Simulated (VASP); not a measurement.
# Si (Fm-3m) in VASP: relaxation of cell and atoms with PBE

Aim: the relaxation of cell and atoms of Si with PBE.

Program: VASP 6.6.1. These are calculated values, not measurements. Logs are shortened: lines on timing, memory, paths and dates and some standing lists are left out, and cuts for length are marked.

**1. The cell of the first run**

The structure is cubic, space group Fm-3m (No. 225). Conventional cell: a = 3.819 Å, b = 3.819 Å, c = 3.819 Å, α = 90.00°, β = 90.00°, γ = 90.00°. Within 3.6 Å of Si (site symmetry m-3m) lie 12 Si at 2.70 Å.

This isn't the form of Si at room conditions, which is diamond.

**2. Relaxation of cell and atoms, PBE**

Contents of INCAR:

```
SYSTEM = Si
  ALGO = Normal
  EDIFF = 1E-6
  EDIFFG = -0.01
  ENCUT = 600
  GGA = PE
  IBRION = 2
  ISIF = 3
  ISMEAR = 0
  LASPH = .True.
  LCHARG = .False.
  LREAL = .False.
  LWAVE = .False.
  NELM = 80
  NSW = 80
  PREC = Accurate
  SIGMA = 0.1
```

Contents of KPOINTS:

```
k-points
0
Gamma
  18 18 18
  0 0 0
```

Contents of POSCAR:

```
Si
1.0
    0.0000000000      1.9093011028      1.9093011028
    1.9093011028      0.0000000000      1.9093011028
    1.9093011028      1.9093011028      0.0000000000
Si
1
Direct
    0.0000000000      0.0000000000      0.0000000000
```

Potentials or basis: VASP PAW PBE potentials, release 64 (Si).

The run is started by

```
$ cat potpaw_PBE.64/Si/POTCAR > POTCAR
$ mpirun -np 1 vasp_std > vasp.out
```

OUTCAR:

```text
SYSTEM = Si
   EDIFF = 1E-6
   EDIFFG = -0.01
   ENCUT = 600
   GGA = PE
   IBRION = 2
   ISIF = 3
   ISMEAR = 0
   LASPH = .True.
   LREAL = .False.
   NELM = 80
   NSW = 80
   PREC = Accurate

 ion  position               nearest neighbor table
   1  0.000  0.000  0.000-

  LATTYP: Found a face centered cubic cell.
 ALAT       =     3.8186022056

  Lattice vectors:

 A1 = (   0.0000000000,   1.9093011028,   1.9093011028)
 A2 = (   1.9093011028,   0.0000000000,   1.9093011028)
 A3 = (   1.9093011028,   1.9093011028,   0.0000000000)

Analysis of symmetry for initial positions (statically):
=====================================================================
 Subroutine PRICEL returns:
 Original cell was already a primitive cell.

 Routine SETGRP: Setting up the symmetry group for a
 face centered cubic supercell.

 Subroutine GETGRP returns: Found 48 space group operations
 (whereof 48 operations were pure point group operations)
 out of a pool of 48 trial point group operations.

The static configuration has the point symmetry O_h .

Analysis of symmetry for dynamics (positions and initial velocities):
=====================================================================
 Subroutine PRICEL returns:
 Original cell was already a primitive cell.

 Routine SETGRP: Setting up the symmetry group for a
 face centered cubic supercell.

 Subroutine GETGRP returns: Found 48 space group operations
 (whereof 48 operations were pure point group operations)
 out of a pool of 48 trial point group operations.

The dynamic configuration has the point symmetry O_h .

 Subroutine INISYM returns: Found 48 space group operations
 (whereof 48 operations are pure point group operations),
 and found     1 'primitive' translations

----------------------------------------------------------------------------------------

                                     Primitive cell

  volume of cell :      13.9204

  direct lattice vectors                    reciprocal lattice vectors
     0.000000000  1.909301103  1.909301103    -0.261875929  0.261875929  0.261875929
     1.909301103  0.000000000  1.909301103     0.261875929 -0.261875929  0.261875929
     1.909301103  1.909301103  0.000000000     0.261875929  0.261875929 -0.261875929

  length of vectors
     2.700159514  2.700159514  2.700159514     0.453582414  0.453582414  0.453582414

  position of ions in fractional coordinates (direct lattice)
     0.000000000  0.000000000  0.000000000

  ion indices of the primitive-cell ions
   primitive index   ion index
                 1           1

----------------------------------------------------------------------------------------

 KPOINTS: k-points

Automatic generation of k-mesh.
 Grid dimensions read from file:
 generate k-points for:   18   18   18

 Generating k-lattice:

  Cartesian coordinates                     Fractional coordinates (reciprocal lattice)
    -0.014548663  0.014548663  0.014548663     0.055555556  0.000000000  0.000000000
     0.014548663 -0.014548663  0.014548663     0.000000000  0.055555556  0.000000000
     0.014548663  0.014548663 -0.014548663     0.000000000  0.000000000  0.055555556

  Length of vectors
     0.025199023  0.025199023  0.025199023

  Shift w.r.t. Gamma in fractional coordinates (k-lattice)
     0.000000000  0.000000000  0.000000000

 Subroutine IBZKPT returns following result:
 ===========================================

 Found    195 irreducible k-points:

 Following reciprocal coordinates:
            Coordinates               Weight
  0.000000  0.000000  0.000000      1.000000
  0.055556  0.000000  0.000000      8.000000
  0.111111  0.000000  0.000000      8.000000
  0.166667  0.000000  0.000000      8.000000
  0.222222  0.000000  0.000000      8.000000
  0.277778  0.000000  0.000000      8.000000
[... 16 lines left out ...]
 -0.277778  0.055556  0.000000     24.000000
 -0.222222  0.055556  0.000000     24.000000
 [... further k-points ...]
   k-points           NKPTS =    195   k-points in BZ     NKDIM =    195   number of bands    NBANDS=      6
   number of dos      NEDOS =    301   number of ions     NIONS =      1
   total plane-waves  NPLWV =  13824
   dimension x,y,z NGX =    24 NGY =   24 NGZ =   24
   dimension x,y,z NGXF=    48 NGYF=   48 NGZF=   48
   ions per type =               1
   NGX,Y,Z   is equivalent  to a cutoff of  14.78, 14.78, 14.78 a.u.
   NGXF,Y,Z  is equivalent  to a cutoff of  29.55, 29.55, 29.55 a.u.
 SYSTEM =  Si
   PREC   = accura    normal or accurate (medium, high low for compatibility)
   ISTART =      0    job   : 0-new  1-cont  2-samecut
   ICHARG =      2    charge: 1-file 2-atom 10-const
   ISPIN  =      1    spin polarized calculation?
   LNONCOLLINEAR =      F non collinear calculations
   LSORBIT =      F    spin-orbit coupling
   LASPH  =      T    aspherical Exc in radial PAW
   ENCUT  =  600.0 eV  44.10 Ry    6.64 a.u.   5.39  5.39  5.39*2*pi/ulx,y,z
   NELM   =     80;   NELMIN=  2; NELMDL= -5     # of ELM steps
   EDIFF  = 0.1E-05   stopping-criterion for ELM
   LREAL  =      F    real-space projection
   EDIFFG = -.1E-01   stopping-criterion for IOM
   NSW    =     80    number of steps for IOM
   IBRION =      2    ionic relax: 0-MD 1-quasi-New 2-CG
   NFREE  =      1    steps in history (QN), initial steepest desc. (CG)
   ISIF   =      3    stress and relaxation
   ISYM   =      2    0-nonsym 1-usesym 2-fastsym
   POTIM  = 0.5000    time-step for ionic-motion
   TEBEG  =    0.0;   TEEND  =   0.0 temperature during run
   PSTRESS=    0.0 pullay stress
   NELECT =       4.0000    total number of electrons
   NUPDOWN=      -1.0000    fix difference up-down
   EMIN   =  10.00;   EMAX   =-10.00  energy-range for DOS
   EFERMI =   0.00;   METHOD = LEGACY
   ISMEAR =     0;   SIGMA  =   0.10  broadening in eV -4-tet -1-fermi 0-gaus
   EFERMI_NEDOS =   21; number of points for ismear=-14 and -15
   IALGO  =     38    algorithm
   IMIX   =      4    mixing-type and parameters
     AMIX     =   0.40;   BMIX     =  1.00
     AMIX_MAG =   1.60;   BMIX_MAG =  1.00
  volume/ion in A,a.u.               =      13.92        93.94
  Fermi-wavevector in a.u.,A,eV,Ry     =   1.080298  2.041468 15.878607  1.167045
  Thomas-Fermi vector in A             =   2.216286
   LORBIT       =      0    0 simple, 1 ext, 2 COOP (PROOUT), +10 PAW based schemes
   GGA     = PE    functional components
   LHFCALC =     F    Hartree Fock is set to
   AEXX    =    0.0000 exact exchange contribution
   IVDW    =     0    specifies the selected vdW correction
   LEPSILON=     F    determine dielectric tensor
   LRPA    =     F    only Hartree local field effects (RPA)
 conjugate gradient relaxation of ions
 non-spin polarized calculation
 Gauss-broadening in eV      SIGMA  =   0.10
  energy-cutoff  :      600.00
  volume of cell :       13.92
 maximum number of plane-waves:       483
 NGX is ok and might be reduce to    24
   NGX = 11   NGY = 11   NGZ = 11

--------------------------------------- Ionic step        1  -------------------------------------------

 number of electron       4.0000000 magnetization

 Free energy of the ion-electron system (eV)
  ---------------------------------------------------
  ext. energy  EPLUGINS =         0.00000000
  ---------------------------------------------------
  free energy    TOTEN  =        -4.88303322 eV

  energy without entropy =       -4.88086643  energy(sigma->0) =       -4.88194983

------------------------ aborting loop because EDIFF is reached ----------------------------------------

  FORCE on cell =-STRESS in cart. coord.  units (eV):
  Direction    XX          YY          ZZ          XY          YZ          ZX
  --------------------------------------------------------------------------------------
  -------------------------------------------------------------------------------------
  Total        0.3525569      0.3525569      0.3525569      0.0000000      0.0000000     -0.0000000
  in kB       40.5776183     40.5776183     40.5776183      0.0000000      0.0000000     -0.0000000
  external PRESSURE =      40.5776183 kB  Pullay stress =       0.0000000 kB

 VOLUME and BASIS-vectors are now :
 -----------------------------------------------------------------------------
  energy-cutoff  :      600.00
  volume of cell :       13.92
      direct lattice vectors                 reciprocal lattice vectors
     0.000000000  1.909301103  1.909301103    -0.261875929  0.261875929  0.261875929
     1.909301103  0.000000000  1.909301103     0.261875929 -0.261875929  0.261875929
     1.909301103  1.909301103  0.000000000     0.261875929  0.261875929 -0.261875929
[... 36 lines left out ...]
 POSITION                                       TOTAL-FORCE (eV/Angst)
 -----------------------------------------------------------------------------------
      1.94178      1.94178      0.00000        -0.000000     -0.000000     -0.000000
 -----------------------------------------------------------------------------------
    total drift:                               -0.000000     -0.000000      0.000000

  FREE ENERGIE OF THE ION-ELECTRON SYSTEM (eV)
  ---------------------------------------------------
  free  energy   TOTEN  =        -4.8904251496 eV

  energy  without entropy=       -4.8886208853  energy(sigma->0) =       -4.88952302

--------------------------------------- Ionic step        3  -------------------------------------------

 number of electron       4.0000000 magnetization

 Free energy of the ion-electron system (eV)
  ---------------------------------------------------
  ext. energy  EPLUGINS =         0.00000000
  ---------------------------------------------------
  free energy    TOTEN  =        -4.89062505 eV

  energy without entropy =       -4.88880571  energy(sigma->0) =       -4.88971538

 E-fermi :  10.1657     XC(G=0): -11.1756

 val. band max:       10.1389625118   @ k =  -0.3889   0.3333   0.1111
 cond. band min:      10.2079606684   @ k =  -0.3333   0.2778   0.0556
 fundamental gap:      0.0689981565
 Fermi energy:        10.1657456369

 k-point     1 :       0.0000    0.0000    0.0000
  band No.  band energies     occupation
      1      -4.3019      2.00000
      2      21.1916      0.00000
      3      21.1916      0.00000
      4      21.1916      0.00000
      5      22.0185      0.00000
      6      22.0185      0.00000

 k-point     2 :       0.0556    0.0000    0.0000
  band No.  band energies     occupation
      1      -4.2123      2.00000
      2      19.5200      0.00000
      3      20.6768      0.00000
      4      20.6768      0.00000
      5      22.6445      0.00000
      6      22.6445      0.00000
[... 181 lines left out ...]
 k-point    23 :      -0.2778    0.0556    0.0000
  band No.  band energies     occupation
      1      -1.6904      2.00000
      2       9.6834      2.00000
      3      17.1411      0.00000
      4      19.5527      0.00000
      5      22.1480      0.00000
      6      23.2034      0.00000

 k-point    24 :      -0.2222    0.0556    0.0000
  band No.  band energies     occupation
      1      -2.5469      2.00000
      2      11.8483      0.00000
      3      17.3382      0.00000
      4      19.9348      0.00000
      5      22.8696      0.00000
      6      23.6814      0.00000

 [... further k-points ...]

------------------------ aborting loop because EDIFF is reached ----------------------------------------

  FORCE on cell =-STRESS in cart. coord.  units (eV):
  Direction    XX          YY          ZZ          XY          YZ          ZX
  --------------------------------------------------------------------------------------
  -------------------------------------------------------------------------------------
  Total        0.0001949      0.0001949      0.0001949      0.0000000     -0.0000000      0.0000000
  in kB        0.0214779      0.0214779      0.0214779      0.0000000     -0.0000000      0.0000000
  external PRESSURE =       0.0214779 kB  Pullay stress =       0.0000000 kB

 VOLUME and BASIS-vectors are now :
 -----------------------------------------------------------------------------
  energy-cutoff  :      600.00
  volume of cell :       14.54
      direct lattice vectors                 reciprocal lattice vectors
    -0.000000000  1.937137771  1.937137771    -0.258112772  0.258112772  0.258112772
     1.937137771 -0.000000000  1.937137771     0.258112772 -0.258112772  0.258112772
     1.937137771  1.937137771  0.000000000     0.258112772  0.258112772 -0.258112772

 POSITION                                       TOTAL-FORCE (eV/Angst)
 -----------------------------------------------------------------------------------
      0.00000      0.00000      0.00000         0.000000     -0.000000      0.000000
 -----------------------------------------------------------------------------------
    total drift:                                0.000000      0.000000      0.000000

  FREE ENERGIE OF THE ION-ELECTRON SYSTEM (eV)
  ---------------------------------------------------
  free  energy   TOTEN  =        -4.8906250502 eV

  energy  without entropy=       -4.8888057126  energy(sigma->0) =       -4.88971538

 reached required accuracy - stopping structural energy minimisation
```

It took 27 s on 1 thread of Intel Xeon 8259CL, shared host; peak memory 0.15 GiB.

Results:

| Item | Value |
| --- | --- |
| Free energy | -4.8906 eV |
| Relaxed volume | 14.54 Å³/atom |
| Relaxed cell | a = 2.740 Å, b = 2.740 Å, c = 2.740 Å, α = 60.00°, β = 60.00°, γ = 60.00° |
| Space group after relaxing (to 0.1 Å) | Fm-3m (No. 225) |
| Energy gained by relaxing | 7.6 meV/atom |
| Ionic steps | 3 |
| Pressure after relaxing | 0.0 GPa |
| Band gap on the k mesh | zero (bands 2 and 3 overlap by 13.96 eV) |

Step by step:
```tsv
step	energy change (eV)	largest force (eV/Å)	pressure (GPa)	volume (Å³)
1	0.0000	0.0000	4.06	13.92
2	-0.0074	0.0000	-0.61	14.64
3	-0.0076	0.0000	0.00	14.54
```

Final structure:
```
Si
1.0
     0.00000    1.93714    1.93714
     1.93714    0.00000    1.93714
     1.93714    1.93714    0.00000
Si
1
Direct
  0.00000 0.00000 0.00000
```

The gap in the log of VASP goes by the Fermi energy; the results here count the filled bands.